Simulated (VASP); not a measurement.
# Li3Ga4H16 (a cell with a defect) in VASP: notebook, part 2 of 2

VASP 6.6.1.

### Step 3. Single point, PBE

Contents of INCAR:

```
PREC     = Accurate       # precision mode
ENCUT    = 520            # plane-wave cutoff, eV
EDIFF    = 1E-6           # SCF threshold, eV
ISMEAR   = -1             # smearing method
SIGMA    = 0.05           # smearing width, eV
LREAL    = Auto         
LASPH    = True           # aspherical terms in the spheres
NELM     = 100            # most SCF steps
ALGO     = Normal         # electronic algorithm
ISIF     = 2              # what is computed and relaxed
LWAVE    = False          # write WAVECAR
LCHARG   = False          # write CHGCAR
GGA      = PE             # functional
NBANDS   = 56             # bands
```

Contents of KPOINTS:

```
Automatic mesh
0
Gamma
  2 2 2
```

Contents of POSCAR:

```
Li3Ga4H16
1.0
   -6.4247040000      0.0000000000      0.0000000000
    0.0000000000     -6.9288670000      0.0000000000
    0.0000000000      0.0000000000      6.0896900000
Li Ga H
3 4 16
Direct
    0.0494964437      0.6059720875      0.8059523555
    0.5360558245     -0.0097851496      0.7911732781
    0.4890497679      0.9390424149      0.2343961679
   -0.0024125625      0.1821798571      0.7251436444
    0.0138216484      0.8281440530      0.2627884178
    0.4879135288      0.6718991720      0.7692181375
    0.4905284352      0.3229965303      0.2336736353
   -0.0165455093      0.3976840658      0.6447454632
   -0.0243124041      0.7344346486      0.5102722799
    0.1754166418      0.2560736120      0.9586366465
    0.0293865678      0.6760268309      0.0610868534
    0.6807473154      0.5364369095      0.7265887098
    0.7329209252      0.4584732251      0.2797350932
    0.3408094754      0.4705964193      0.1246533075
    0.3121233290      0.5319773060      0.7879218811
    0.4732669396      0.7950939165      0.5293208685
    0.3948197458      0.1955442354      0.4449816000
    0.5255495039      0.7841253123      1.0006749112
    0.5526791584      0.1537480803      0.0490829582
    0.2080251479     -0.0073027812      0.7589056257
    0.2152939653      0.9706493139      0.2440354107
    0.8103408344      0.9689607262      0.2374012470
    0.7783704899     -0.0186610596      0.7158328256
```

Potentials or basis: VASP PAW PBE potentials, release 64 (Li_sv, Ga_d, H).

Started as:

```sh
cat potpaw_PBE.64/Li_sv/POTCAR potpaw_PBE.64/Ga_d/POTCAR potpaw_PBE.64/H/POTCAR > POTCAR
mpirun -np 1 vasp_std > vasp.out
```

OUTCAR:

```text
PREC = Accurate
   ENCUT = 520
   EDIFF = 1E-6
   ISMEAR = -1
   LREAL = Auto
   LASPH = True
   NELM = 100
   ISIF = 2
   GGA = PE

 ion  position               nearest neighbor table
   1  0.049  0.606  0.806-  11 1.63
   2  0.536  0.990  0.791-  23 1.62   6 2.23
   3  0.489  0.939  0.234-   7 2.66
   4  0.998  0.182  0.725-   8 1.57  10 1.89  20 1.90
   5  0.014  0.828  0.263-  11 1.62  21 1.63  22 1.64   9 1.66
   6  0.488  0.672  0.769-  15 1.49  12 1.58  18 1.63  16 1.69   2 2.23
   7  0.491  0.323  0.234-  14 1.55  19 1.67  17 1.68  13 1.84   3 2.66
   8  0.983  0.398  0.645-   4 1.57
   9  0.976  0.734  0.510-   5 1.66
  10  0.175  0.256  0.959-   4 1.89
  11  0.029  0.676  0.061-   5 1.62   1 1.63
  12  0.681  0.536  0.727-   6 1.58
  13  0.733  0.458  0.280-   7 1.84
  14  0.341  0.471  0.125-   7 1.55
  15  0.312  0.532  0.788-   6 1.49
  16  0.473  0.795  0.529-   6 1.69
  17  0.395  0.196  0.445-   7 1.68
  18  0.526  0.784  0.001-   6 1.63
  19  0.553  0.154  0.049-   7 1.67
  20  0.208  0.993  0.759-   4 1.90
  21  0.215  0.971  0.244-   5 1.63
[... 218 lines left out ...]
 Fermi energy:        -1.1172117938

 k-point     1 :       0.0000    0.0000    0.0000
  band No.  band energies     occupation
      1     -46.2693      2.00000
      2     -46.1038      2.00000
      3     -46.0059      2.00000
      4     -15.5350      2.00000
      5     -15.4804      2.00000
      6     -15.4392      2.00000
[... 413 lines left out ...]
     49       5.4619      0.00000
     50       5.7341      0.00000
 [bands above 50 left out]

------------------------ aborting loop because EDIFF is reached ----------------------------------------

  FORCE on cell =-STRESS in cart. coord.  units (eV):
  Direction    XX          YY          ZZ          XY          YZ          ZX
  --------------------------------------------------------------------------------------
  -------------------------------------------------------------------------------------
  Total       -3.8886904     -0.1091100     -3.5839856     -2.1139501     -0.5728441      1.4439383
  in kB      -22.9828252     -0.6448585    -21.1819681    -12.4938065     -3.3856067      8.5339224
  external PRESSURE =     -14.9365506 kB  Pullay stress =       0.0000000 kB

 VOLUME and BASIS-vectors are now :
 -----------------------------------------------------------------------------
  energy-cutoff  :      520.00
  volume of cell :      271.09
      direct lattice vectors                 reciprocal lattice vectors
    -6.424704000  0.000000000  0.000000000    -0.155649194  0.000000000  0.000000000
     0.000000000 -6.928867000  0.000000000     0.000000000 -0.144323740  0.000000000
     0.000000000  0.000000000  6.089690000     0.000000000  0.000000000  0.164211971

 POSITION                                       TOTAL-FORCE (eV/Angst)
 -----------------------------------------------------------------------------------
     -0.31800     -4.19870      4.90800         0.253781     -0.210257     -0.474936
     -3.44400     -6.86107      4.81800         0.577385     -1.607189      0.045523
     -3.14200     -6.50650      1.42740        -0.219755      0.025202      0.456727
     -6.40920     -1.26230      4.41590        -0.666336      2.078351      1.202628
     -0.08880     -5.73810      1.60030         0.318003     -0.105752      0.310441
     -3.13470     -4.65550      4.68430        -1.007200      0.923489     -0.917651
[... 15 lines left out ...]
     -5.20620     -6.71380      1.44570        -0.222668      0.256885     -0.044467
     -5.00080     -6.79957      4.35920        -2.020328     -1.621225     -0.118363
 -----------------------------------------------------------------------------------
    total drift:                                0.004398     -0.006252     -0.001128

  FREE ENERGIE OF THE ION-ELECTRON SYSTEM (eV)
  ---------------------------------------------------
  free  energy   TOTEN  =       -66.8648479170 eV

  energy  without entropy=      -66.8335487115  energy(sigma->0) =      -66.84919831
```

OSZICAR:

```text
N       E                     dE             d eps       ncg     rms          rms(c)
DAV:   1     0.614651590432E+03    0.61465E+03   -0.33298E+04   984   0.169E+03
DAV:   2     0.408399517523E+02   -0.57381E+03   -0.53224E+03   936   0.516E+02
DAV:   3    -0.587444477352E+02   -0.99584E+02   -0.98027E+02  1144   0.158E+02
DAV:   4    -0.696029038137E+02   -0.10858E+02   -0.10753E+02  1456   0.442E+01
DAV:   5    -0.710101996137E+02   -0.14073E+01   -0.13999E+01  1424   0.121E+01    0.116E+01
DAV:   6    -0.677442529664E+02    0.32659E+01   -0.42676E+00  1552   0.148E+01    0.582E+00
DAV:   7    -0.668027549062E+02    0.94150E+00   -0.27758E+00  1016   0.717E+00    0.114E+00
DAV:   8    -0.668438600234E+02   -0.41105E-01   -0.52798E-01  1168   0.465E+00    0.619E-01
DAV:   9    -0.668588251817E+02   -0.14965E-01   -0.46909E-02  1304   0.106E+00    0.288E-01
DAV:  10    -0.668639393314E+02   -0.51141E-02   -0.69835E-03  1168   0.337E-01    0.760E-02
DAV:  11    -0.668646676027E+02   -0.72827E-03   -0.81488E-04  1256   0.114E-01    0.303E-02
DAV:  12    -0.668648222438E+02   -0.15464E-03   -0.21327E-04  1184   0.562E-02    0.116E-02
DAV:  13    -0.668648419113E+02   -0.19668E-04   -0.42807E-05  1256   0.283E-02    0.558E-03
DAV:  14    -0.668648469555E+02   -0.50441E-05   -0.70341E-06   944   0.103E-02    0.216E-03
DAV:  15    -0.668648479170E+02   -0.96148E-06   -0.12201E-06   840   0.522E-03
   1 F= -.66864848E+02 E0= -.66849198E+02  d E =-.312992E-01
```

stdout:

```text
POSCAR found type information on POSCAR LiGaH
 POSCAR found :  3 types and      23 ions
 scaLAPACK will be used
 LDA part: xc-table for (Slater+PW92), standard interpolation
 POSCAR, INCAR and KPOINTS ok, starting setup
 FFT: planning ... GRIDC
 FFT: planning ... GRID_SOFT
 FFT: planning ... GRID
 WAVECAR not read
 entering main loop
```

Run time: 2.3 min. Hardware: 1 thread of AMD EPYC 9R45 (Zen 5), shared host; peak memory 0.35 GiB.

Results:

| Quantity | Value |
| --- | --- |
| Free energy | -66.8648 eV |
| Largest force | 2.593 eV/Å |
| Band gap on the k mesh | zero (an odd number of electrons rules out a gap without spin polarisation) |

Forces in eV/Å, atoms in the order of the input:
```
Li   0.254 -0.210 -0.475
Li   0.577 -1.607  0.046
Li  -0.220  0.025  0.457
Ga  -0.666  2.078  1.203
Ga   0.318 -0.106  0.310
Ga  -1.007  0.923 -0.918
Ga  -1.334 -0.091  0.536
H    0.299  0.556 -0.582
H   -0.373 -0.009 -0.595
H    0.625  0.130 -0.235
H    0.144 -0.309  0.820
H   -0.285 -0.049  0.178
H    1.335  0.929 -0.181
H    0.430 -0.098 -0.001
H    1.040  0.527 -0.090
H   -0.062 -0.129  1.038
H   -0.479 -0.355 -0.468
H    0.089 -0.150 -0.753
H    0.134 -0.140  0.192
H    0.929 -0.907 -0.411
H    0.495  0.355  0.091
H   -0.223  0.257 -0.044
H   -2.020 -1.621 -0.118
```

Levels at points of the mesh, in eV from the Fermi level:
| k point | band 35 | band 36 | band 37 | band 38 | band 39 | band 40 | band 41 | band 42 |
| --- | --- | --- | --- | --- | --- | --- | --- | --- |
| (0.00, 0.00, 0.00) | -1.44 | -1.37 | -1.20 | -0.79 | 0.10 | 2.69 | 3.32 | 3.43 |
| (0.50, 0.00, 0.00) | -1.62 | -1.31 | -0.99 | -0.84 | 0.06 | 2.68 | 3.14 | 4.12 |
| (0.00, 0.50, 0.00) | -1.75 | -1.40 | -1.18 | -0.70 | -0.04 | 2.81 | 3.64 | 4.28 |
| (0.50, 0.50, 0.00) | -1.49 | -1.00 | -0.87 | -0.63 | -0.20 | 2.30 | 3.24 | 4.16 |
| (0.00, 0.00, 0.50) | -1.56 | -1.30 | -1.03 | -0.85 | -0.33 | 2.90 | 3.23 | 4.36 |
| (0.50, 0.00, 0.50) | -1.67 | -0.99 | -0.85 | -0.67 | 0.19 | 3.00 | 3.89 | 4.76 |
| (0.00, 0.50, 0.50) | -1.43 | -1.25 | -1.22 | -1.01 | -0.09 | 3.04 | 3.68 | 4.23 |
| (0.50, 0.50, 0.50) | -1.09 | -1.04 | -0.80 | -0.65 | 0.11 | 2.36 | 3.57 | 4.28 |

Caveat: the k points lie up to 0.52 Å⁻¹ apart, too coarse for converged energies and pressures of a metal; the cutoff is under 1.25 times the usual one of these potentials, so pressure, stress and relaxed cells hold a basis-set (Pulay) error; an odd number of electrons without spin polarisation forces a metal; a magnetic or distorted state may lie lower.

### Step 4. Single point, PBE

Contents of INCAR:

```
SYSTEM = Li3Ga4H16
PREC     = Accurate       ! precision mode
ENCUT    = 520            ! plane-wave cutoff, eV
EDIFF    = 1E-6           ! SCF threshold, eV
ISMEAR   = -1             ! smearing method
SIGMA    = 0.05           ! smearing width, eV
LREAL    = Auto         
LASPH    = .TRUE.         ! aspherical terms in the spheres
NELM     = 100            ! most SCF steps
ALGO     = Normal         ! electronic algorithm
ISIF     = 2              ! what is computed and relaxed
LWAVE    = .FALSE.        ! write WAVECAR
LCHARG   = .FALSE.        ! write CHGCAR
GGA      = PE             ! functional
NBANDS   = 56             ! bands
```

Contents of KPOINTS:

```
Automatic mesh
0
G
  2 2 2
  0 0 0
```

Contents of POSCAR:

```
Li3Ga4H16
1.0
   -6.4247040000      0.0000000000      0.0000000000
    0.0000000000     -6.9288670000      0.0000000000
    0.0000000000      0.0000000000      6.0896900000
Li Ga H
3 4 16
Direct
    0.0491073207      0.6293813981      0.8138837938
    0.5346394169      0.0234670401      0.8093515433
    0.4897968840      0.9393166300      0.2453655276
    0.0030195944      0.1832622852      0.7167852551
    0.0205612585      0.8311748515      0.2724933453
    0.4864192965      0.6624315346      0.7754581925
    0.4864504264      0.3251325217      0.2267767325
   -0.1067909121      0.3643164171      0.5864994770
   -0.0479243869      0.7453310909      0.4991879718
    0.0970161427      0.2430844754      0.9604758206
   -0.0013230181      0.6680890252      0.0579339835
    0.6797044658      0.5455004404      0.7655397894
    0.7000633804      0.3862536256      0.2511293678
    0.2985040245      0.3790663033      0.0653071010
    0.2814604377      0.5040506623      0.7872321908
    0.4454368637      0.8325892242      0.5893896077
    0.4075674148      0.1678485097      0.3980333974
    0.4363158209      0.8034358287      0.9701314845
    0.5719796585      0.1449587645      0.0545676381
    0.1411738191      0.0039400381      0.6729242375
    0.1801950720      0.9721502808      0.1811586468
    0.8093602445      0.9410485149      0.2270723140
    0.8470896091      0.0322130588      0.7028765011
```

Started as:

```sh
cat potpaw_PBE.64/Li_sv/POTCAR potpaw_PBE.64/Ga_d/POTCAR potpaw_PBE.64/H/POTCAR > POTCAR
mpirun -np 1 vasp_std > vasp.out
```

Wall time 2.2 min (1 thread of AMD EPYC 9R45 (Zen 5), shared host); peak memory 0.35 GiB.

The run converged. Its results:

```
Free energy            : -67.3604 eV
Largest force          : 2.979 eV/Å
Band gap on the k mesh : zero (an odd number of electrons rules out a gap without spin polarisation)
```

Forces on the atoms (eV/Å):
```
Li   0.273  0.158 -1.049
Li  -0.017 -0.330 -0.415
Li  -0.143  0.126  0.182
Ga  -0.619 -2.272  0.608
Ga   1.247  1.049 -0.985
Ga   1.649  0.439 -0.470
Ga   1.205  1.427 -0.822
H   -0.669  0.423  0.388
H   -0.566  0.385  0.178
H   -0.075 -0.252 -0.381
H    0.033 -0.505  1.693
H   -0.971  0.420 -0.022
H   -1.635 -1.300  0.503
H    0.087 -0.164  0.329
H   -0.964 -0.744 -0.493
H   -0.200  0.281 -0.180
H    0.114 -0.116  0.560
H   -0.207 -0.240  0.577
H    0.213  0.033 -0.103
H   -1.056  0.219 -0.193
H   -0.818 -0.308  0.209
H    0.623 -0.352 -0.047
H    2.498  1.623 -0.066
```

Levels at points of the mesh, in eV from the Fermi level:
```tsv
k point	band 36	band 37	band 38	band 39	band 40	band 41
(0.00, 0.00, 0.00)	-1.10	-0.81	-0.52	0.12	3.72	3.80
(0.50, 0.00, 0.00)	-1.10	-0.71	-0.47	-0.06	3.80	4.00
(0.00, 0.50, 0.00)	-1.15	-0.89	-0.53	-0.07	4.01	4.64
(0.50, 0.50, 0.00)	-1.10	-0.79	-0.39	0.03	3.95	4.27
(0.00, 0.00, 0.50)	-1.29	-1.01	-0.55	-0.30	4.14	4.76
(0.50, 0.00, 0.50)	-0.74	-0.54	-0.29	0.10	4.55	4.85
(0.00, 0.50, 0.50)	-1.05	-0.84	-0.55	-0.10	4.34	4.80
(0.50, 0.50, 0.50)	-0.87	-0.61	-0.29	0.20	3.92	4.41
```

Caveat: the k points lie up to 0.52 Å⁻¹ apart, too coarse for converged energies and pressures of a metal; the cutoff is under 1.25 times the usual one of these potentials, so pressure, stress and relaxed cells hold a basis-set (Pulay) error; an odd number of electrons without spin polarisation forces a metal; a magnetic or distorted state may lie lower.

### Step 5. Single point, PBE

Contents of INCAR:

```
PREC     = Accurate       # precision mode
ENCUT    = 520            # plane-wave cutoff, eV
EDIFF    = 1E-6           # SCF threshold, eV
ISMEAR   = -1             # smearing method
SIGMA    = 0.05           # smearing width, eV
LREAL    = Auto         
LASPH    = True           # aspherical terms in the spheres
NELM     = 100            # most SCF steps
ALGO     = Normal         # electronic algorithm
ISIF     = 2              # what is computed and relaxed
LWAVE    = False          # write WAVECAR
LCHARG   = False          # write CHGCAR
GGA      = PE             # functional
NBANDS   = 56             # bands
```

Contents of KPOINTS:

```
regular mesh
0
Gamma
  2 2 2
```

Contents of POSCAR:

```
Li3Ga4H16
1.0
   -6.4247040000      0.0000000000      0.0000000000
    0.0000000000     -6.9288670000      0.0000000000
    0.0000000000      0.0000000000      6.0896900000
Li Ga H
3 4 16
Direct
    0.0423210159      0.6258743313      0.7371639607
    0.5768514783      0.0134798373      0.7595460524
    0.5404451318      0.9646598787      0.2476644952
   -0.0005914669      0.1898434477      0.7041245121
    0.0207324727      0.8338592731      0.2686015216
    0.4678347827      0.6743238108      0.7827656252
    0.4966921433      0.2981728470      0.2369414535
   -0.0184755593      0.4086238053      0.7310224330
    0.0823539886      0.7664889512      0.5190740415
    0.1358350517      0.2994573283      1.0565398239
    0.0608588349      0.6119182256      0.1460172850
    0.6799068097      0.5904284207      0.8464141853
    0.6256941954      0.4775528236      0.2592250180
    0.0879417947      0.2595662465      0.2097643722
    0.2849936744      0.4944098364      0.7658846345
    0.4931589066      0.7917889029      0.5474662914
    0.4871197179      0.1836086621      0.4595800443
    0.4612352569      0.8359375350      0.9665188212
    0.4659047327      0.1921959247      0.0105588298
    0.2342831670      0.1681660219      0.7311209602
    0.2027797701      0.9797128448      0.3222495726
    0.8166290618      0.9329375207      0.2151997885
    0.8616428088      0.0606159708      0.7766240974
```

Started as:

```sh
cat potpaw_PBE.64/Li_sv/POTCAR potpaw_PBE.64/Ga_d/POTCAR potpaw_PBE.64/H/POTCAR > POTCAR
mpirun -np 1 vasp_std > vasp.out
```

Wall time 1.8 min (1 thread of AMD EPYC 9R45 (Zen 5), shared host); peak memory 0.34 GiB.

It converged, with:

- Free energy: -67.0078 eV
- Largest force: 5.044 eV/Å
- Band gap on the k mesh: zero (an odd number of electrons rules out a gap without spin polarisation)

Forces on the atoms (eV/Å):
```
Li   0.265 -0.473  0.433
Li   0.222 -0.469 -0.202
Li   0.464  1.175  0.180
Ga  -3.330 -3.160 -1.668
Ga  -1.523  1.950  0.384
Ga   0.504  1.367 -0.724
Ga   0.217 -0.908  0.101
H    0.814  0.270 -0.082
H    0.769 -0.018  0.038
H    1.182  0.909  2.725
H    0.207 -1.410  0.056
H   -0.721  0.427 -0.098
H   -0.201 -0.839 -0.042
H   -1.125 -0.947 -2.611
H   -1.012 -1.217  0.232
H   -0.025 -0.184  0.368
H   -0.082  0.524 -0.012
H    0.386 -0.520  0.167
H   -0.224  0.350  0.180
H   -0.697  0.578 -0.101
H   -0.345 -0.284 -0.809
H    0.808 -0.426 -0.143
H    3.446  3.305  1.627
```

Levels at points of the mesh, in eV from the Fermi level:
```tsv
k point	band 36	band 37	band 38	band 39	band 40	band 41
(0.00, 0.00, 0.00)	-3.45	-3.20	-2.56	0.05	0.49	1.07
(0.50, 0.00, 0.00)	-3.39	-3.12	-2.61	-0.38	0.93	1.74
(0.00, 0.50, 0.00)	-3.51	-3.15	-2.69	-0.02	0.39	1.55
(0.50, 0.50, 0.00)	-3.32	-2.94	-2.70	-0.38	0.91	1.89
(0.00, 0.00, 0.50)	-3.39	-3.22	-2.68	0.01	1.44	1.81
(0.50, 0.00, 0.50)	-3.46	-3.14	-2.23	0.52	1.26	2.42
(0.00, 0.50, 0.50)	-3.45	-3.09	-2.61	-0.04	1.37	1.98
(0.50, 0.50, 0.50)	-3.11	-3.01	-2.33	0.78	1.27	1.67
```

Caveat: the k points lie up to 0.52 Å⁻¹ apart, too coarse for converged energies and pressures of a metal; the cutoff is under 1.25 times the usual one of these potentials, so pressure, stress and relaxed cells hold a basis-set (Pulay) error; the atoms stand as in a frame of molecular dynamics; an odd number of electrons without spin polarisation forces a metal; a magnetic or distorted state may lie lower.

### Step 6. The runs side by side

```csv
cell,gap on the mesh (eV),largest force (eV/Å)
"as given, atomic positions A",none,3.85
"as given, atomic positions B",none,2.59
"as given, atomic positions C",none,2.98
"as given, atomic positions D",none,5.04
```

Alike in all rows: task single point; level PBE; potentials or basis VASP PAW PBE potentials, release 64 (Li_sv, Ga_d, H); no spin polarisation; k mesh 2 × 2 × 2; cutoff (eV) 520; smearing fermi-dirac 0.05 eV.

Caveats: all runs use coarse meshes; the cutoff is under 1.25 times the usual one of these potentials, so pressure, stress and relaxed cells hold a basis-set (Pulay) error; an odd number of electrons without spin polarisation forces a metal; a magnetic or distorted state may lie lower; the atoms stand as in a frame of molecular dynamics (at least some runs).

Absolute energies hang on the potentials; compare differences alone.
